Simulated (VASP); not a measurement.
# SiO2 (Pm) in VASP: single point with LDA

Aim: the single point of SiO2 with LDA.

All numbers are computed with VASP 6.6.1; they aren't measurements. Logs are shortened: lines on timing, memory, paths and dates and some standing lists are left out, and cuts for length are marked.

### Step 1. The cell of the first run

Symmetry: Pm, No. 6, monoclinic system. Conventional cell: a = 4.937 Å, b = 8.418 Å, c = 5.017 Å, α = 90.00°, β = 117.90°, γ = 90.00°. Si (site symmetry 1) has 4 O at 1.60 to 1.62 Å within 2.1 Å. Within 2.1 Å of Si (site symmetry 1) lie 4 O at 1.59 to 1.63 Å. O (site symmetry 1) has 2 Si at 1.61 to 1.63 Å within 2.1 Å. O (site symmetry 1) has 2 Si at 1.61 Å within 2.1 Å. Within 2.2 Å of O (site symmetry m) lie 2 Si at 1.62 Å. O (site symmetry 1) has 2 Si at 1.59 to 1.60 Å within 2.1 Å. Within 2.2 Å of O (site symmetry m) lie 2 Si at 1.62 Å.

### Step 2. Single point, LDA (biaxial strain in the a-b plane: +2.0 %)

The input, INCAR:

```
ALGO = Normal
EDIFF = 1E-6
ENCUT = 600
GGA_COMPAT = False
ISIF = 2
ISMEAR = 0
LASPH = True
LCHARG = False
LREAL = False
LWAVE = False
NBANDS = 44
NELM = 120
PREC = Accurate
SIGMA = 0.02
```

The input, KPOINTS:

```
k-points
0
Gamma
  4 6 6
```

The input, POSCAR:

```
SiO2
1.0
    8.4180454093      0.0000000000      0.0000000000
    0.0000000000      4.4689127752      2.5283698252
    0.0000000000     -4.4009213277      2.4081944280
Si O
4 8
Direct
    0.9371154499      0.6694437085      0.3399935296
    0.4371380714      0.3397047659      0.6687566166
    0.5628845501      0.6694437085      0.3399935296
    0.0628619286      0.3397047659      0.6687566166
   -0.0047285356      0.5949468130      0.5993277343
    0.5354584671      0.0268642364      0.4642449432
    0.2500000000      0.2768664983      0.5829372619
    0.4599529290      0.4621599468      0.0310100478
    0.7500000000      0.5908995507      0.2644019852
    0.0400470710      0.4621599468      0.0310100478
    0.5047285356      0.5949468130      0.5993277343
    0.9645415329      0.0268642364      0.4642449432
```

Potentials or basis: VASP PAW LDA potentials, release 64 (Si, O).

Run with:

```sh
$ cat potpaw_LDA.64/Si/POTCAR potpaw_LDA.64/O/POTCAR > POTCAR
$ mpirun -np 1 vasp_std > vasp.out
```

OUTCAR:

```text
EDIFF = 1E-6
   ENCUT = 600
   ISIF = 2
   ISMEAR = 0
   LASPH = True
   LREAL = False
   NELM = 120
   PREC = Accurate

 ion  position               nearest neighbor table
   1  0.937  0.669  0.340-  10 1.60   5 1.61  12 1.61   9 1.62   4 3.05   4 3.11   4 3.11
   2  0.437  0.340  0.669-   8 1.59   6 1.61   7 1.62  11 1.63   3 3.05   3 3.11   3 3.11
   3  0.563  0.669  0.340-   8 1.60  11 1.61   6 1.61   9 1.62   2 3.05   2 3.11   2 3.11
   4  0.063  0.340  0.669-  10 1.59  12 1.61   7 1.62   5 1.63   1 3.05   1 3.11   1 3.11
   5  0.995  0.595  0.599-   1 1.61   4 1.63
   6  0.535  0.027  0.464-   2 1.61   3 1.61
   7  0.250  0.277  0.583-   2 1.62   4 1.62
   8  0.460  0.462  0.031-   2 1.59   3 1.60
   9  0.750  0.591  0.264-   1 1.62   3 1.62
  10  0.040  0.462  0.031-   4 1.59   1 1.60
  11  0.505  0.595  0.599-   3 1.61   2 1.63
  12  0.965  0.027  0.464-   4 1.61   1 1.61

  LATTYP: Found a simple monoclinic cell.
 ALAT       =     4.9370324551
 B/A-ratio  =     1.7050820479
 C/A-ratio  =     1.0161413711
 COS(beta)  =    -0.4679066012

  Lattice vectors:

 A1 = (   0.0000000000,   0.0679914475,   4.9365642532)
 A2 = (   8.4180454093,   0.0000000000,   0.0000000000)
 A3 = (   0.0000000000,   4.4009213277,  -2.4081944280)

Analysis of symmetry for initial positions (statically):
=====================================================================
 Subroutine PRICEL returns:
 Original cell was already a primitive cell.

 Routine SETGRP: Setting up the symmetry group for a
 simple monoclinic supercell.

 Subroutine GETGRP returns: Found  2 space group operations
 (whereof  1 operations were pure point group operations)
 out of a pool of  4 trial point group operations.

The static configuration has the point symmetry C_1 .
 The point group associated with its full space group is C_1h.

Analysis of symmetry for dynamics (positions and initial velocities):
=====================================================================
 Subroutine PRICEL returns:
 Original cell was already a primitive cell.

 Routine SETGRP: Setting up the symmetry group for a
 simple monoclinic supercell.

 Subroutine GETGRP returns: Found  2 space group operations
 (whereof  1 operations were pure point group operations)
 out of a pool of  4 trial point group operations.

The dynamic configuration has the point symmetry C_1 .
 The point group associated with its full space group is C_1h.

[... 128 lines left out ...]
   PSTRESS=    0.0 pullay stress
   NELECT =      64.0000    total number of electrons
   NUPDOWN=      -1.0000    fix difference up-down
   EMIN   =  10.00;   EMAX   =-10.00  energy-range for DOS
   EFERMI =   0.00;   METHOD = LEGACY
   ISMEAR =     0;   SIGMA  =   0.02  broadening in eV -4-tet -1-fermi 0-gaus
   EFERMI_NEDOS =   21; number of points for ismear=-14 and -15
   IALGO  =     38    algorithm
   IMIX   =      4    mixing-type and parameters
     AMIX     =   0.40;   BMIX     =  1.00
     AMIX_MAG =   1.60;   BMIX_MAG =  1.00
  volume/ion in A,a.u.               =      15.36       103.62
  Fermi-wavevector in a.u.,A,eV,Ry     =   1.150769  2.174637 18.017764  1.324268
  Thomas-Fermi vector in A             =   2.287430
   LORBIT       =      0    0 simple, 1 ext, 2 COOP (PROOUT), +10 PAW based schemes
   GGA     = CA    functional components
   LHFCALC =     F    Hartree Fock is set to
   AEXX    =    0.0000 exact exchange contribution
   IVDW    =     0    specifies the selected vdW correction
   LEPSILON=     F    determine dielectric tensor
   LRPA    =     F    only Hartree local field effects (RPA)
 non-spin polarized calculation
 Gauss-broadening in eV      SIGMA  =   0.02
  energy-cutoff  :      600.00
  volume of cell :      184.26
 maximum number of plane-waves:      6182
 NGX is ok and might be reduce to    70
   NGX = 33   NGY = 21   NGZ = 21

 number of electron      63.9999998 magnetization

 Free energy of the ion-electron system (eV)
  ---------------------------------------------------
  ext. energy  EPLUGINS =         0.00000000
  ---------------------------------------------------
  free energy    TOTEN  =      -103.71668197 eV

  energy without entropy =     -103.71668197  energy(sigma->0) =     -103.71668197

 E-fermi :  -0.5524     XC(G=0):  -8.5704

 val. band max:       -0.6874287967   @ k =   0.0000   0.0000   0.0000
 cond. band min:       4.8118187228   @ k =   0.0000   0.0000   0.0000
 fundamental gap:      5.4992475195
 Fermi energy:        -0.5523630696

 k-point     1 :       0.0000    0.0000    0.0000
  band No.  band energies     occupation
      1     -19.8127      2.00000
      2     -19.4252      2.00000
      3     -18.2348      2.00000
      4     -17.7465      2.00000
      5     -17.7049      2.00000
      6     -17.6262      2.00000
[... 1117 lines left out ...]
     43      10.0483      0.00000
     44      10.2175      0.00000

 [... further k-points ...]

------------------------ aborting loop because EDIFF is reached ----------------------------------------

  FORCE on cell =-STRESS in cart. coord.  units (eV):
  Direction    XX          YY          ZZ          XY          YZ          ZX
  --------------------------------------------------------------------------------------
  -------------------------------------------------------------------------------------
  Total       -4.2023301     -2.2554678      1.8080208      0.0000000     -2.7505559      0.0000000
  in kB      -36.5393008    -19.6113148     15.7207588      0.0000000    -23.9161104      0.0000000
  external PRESSURE =     -13.4766189 kB  Pullay stress =       0.0000000 kB

 VOLUME and BASIS-vectors are now :
 -----------------------------------------------------------------------------
  energy-cutoff  :      600.00
  volume of cell :      184.26
      direct lattice vectors                 reciprocal lattice vectors
     8.418045409  0.000000000  0.000000000     0.118792422  0.000000000  0.000000000
     0.000000000  4.468912775  2.528369825     0.000000000  0.110017634  0.201054760
     0.000000000 -4.400921328  2.408194428     0.000000000 -0.115507811  0.204160929

 POSITION                                       TOTAL-FORCE (eV/Angst)
 -----------------------------------------------------------------------------------
      7.88868      1.49540      2.51137        -0.492752     -0.171333      0.412542
      3.67985     -1.42503      2.46940        -0.316262      0.747450     -0.375605
      4.73839      1.49540      2.51137         0.492752     -0.171333      0.412542
      0.52917     -1.42503      2.46940         0.316262      0.747450     -0.375605
      8.37824      0.02117      2.94754         0.111246     -0.315834     -0.104629
      4.50751     -1.92305      1.18591         0.020227     -0.121207     -0.190064
      2.10451     -1.32817      2.10385        -0.000000      0.034249      0.106982
      3.87190      1.92888      1.24319        -0.082421     -0.177938      0.125348
      6.31353      1.47707      2.13074        -0.000000      0.043473      0.157833
      0.33712      1.92888      1.24319         0.082421     -0.177938      0.125348
      4.24883      0.02117      2.94754        -0.111246     -0.315834     -0.104629
      8.11955     -1.92305      1.18591        -0.020227     -0.121207     -0.190064
 -----------------------------------------------------------------------------------
    total drift:                                0.000000     -0.001240     -0.000930

  FREE ENERGIE OF THE ION-ELECTRON SYSTEM (eV)
  ---------------------------------------------------
  free  energy   TOTEN  =      -103.7166819675 eV

  energy  without entropy=     -103.7166819675  energy(sigma->0) =     -103.71668197
```

OSZICAR:

```text
N       E                     dE             d eps       ncg     rms          rms(c)
DAV:   1     0.434486624581E+03    0.43449E+03   -0.34865E+04  5280   0.147E+03
DAV:   2    -0.814052876144E+02   -0.51589E+03   -0.49916E+03  6824   0.323E+02
DAV:   3    -0.116958076930E+03   -0.35553E+02   -0.35383E+02  6512   0.900E+01
DAV:   4    -0.117455484411E+03   -0.49741E+00   -0.49651E+00  6608   0.117E+01
DAV:   5    -0.117464777708E+03   -0.92933E-02   -0.92875E-02  6472   0.156E+00    0.301E+01
DAV:   6    -0.104098960273E+03    0.13366E+02   -0.52354E+01  6084   0.328E+01    0.149E+01
DAV:   7    -0.103862976866E+03    0.23598E+00   -0.14654E+00  6336   0.508E+00    0.516E+00
DAV:   8    -0.103737458638E+03    0.12552E+00   -0.78207E-02  6516   0.165E+00    0.203E+00
DAV:   9    -0.103714427846E+03    0.23031E-01   -0.33994E-02  6648   0.109E+00    0.317E-01
DAV:  10    -0.103716083692E+03   -0.16558E-02   -0.27227E-03  5932   0.263E-01    0.129E-01
DAV:  11    -0.103716628571E+03   -0.54488E-03   -0.48745E-04  6120   0.119E-01    0.176E-02
DAV:  12    -0.103716661195E+03   -0.32624E-04   -0.26324E-05  6280   0.294E-02    0.154E-02
DAV:  13    -0.103716679747E+03   -0.18552E-04   -0.95635E-06  5848   0.142E-02    0.957E-03
DAV:  14    -0.103716681835E+03   -0.20880E-05   -0.13599E-06  4680   0.670E-03    0.337E-03
DAV:  15    -0.103716681968E+03   -0.13272E-06   -0.76748E-07  4256   0.449E-03
   1 F= -.10371668E+03 E0= -.10371668E+03  d E =-.122258E-23
```

stdout:

```text
POSCAR found type information on POSCAR SiO
 POSCAR found :  2 types and      12 ions
 scaLAPACK will be used
 LDA part: xc-table for (Slater(with rela. corr.)+CA(PZ))
 , standard interpolation
 POSCAR, INCAR and KPOINTS ok, starting setup
 FFT: planning ... GRIDC
 FFT: planning ... GRID_SOFT
 FFT: planning ... GRID
 WAVECAR not read
 entering main loop
```

Wall time 12 min (1 thread of Intel Xeon 6975P-C, shared host); peak memory 0.54 GiB.

What came out:

| Quantity | Value |
| --- | --- |
| Free energy | -103.7167 eV |
| Pressure | -1.3 GPa |
| Largest force | 0.894 eV/Å |
| Band gap on the k mesh | 5.50 eV, direct |

Forces on the atoms (eV/Å):
```
Si  -0.493 -0.171  0.413
Si  -0.316  0.747 -0.376
Si   0.493 -0.171  0.413
Si   0.316  0.747 -0.376
O    0.111 -0.316 -0.105
O    0.020 -0.121 -0.190
O    0.000  0.034  0.107
O   -0.082 -0.178  0.125
O    0.000  0.043  0.158
O    0.082 -0.178  0.125
O   -0.111 -0.316 -0.105
O   -0.020 -0.121 -0.190
```

Caveat: the cell differs from its parent crystal (biaxial strain in the a-b plane: +2.0 %).
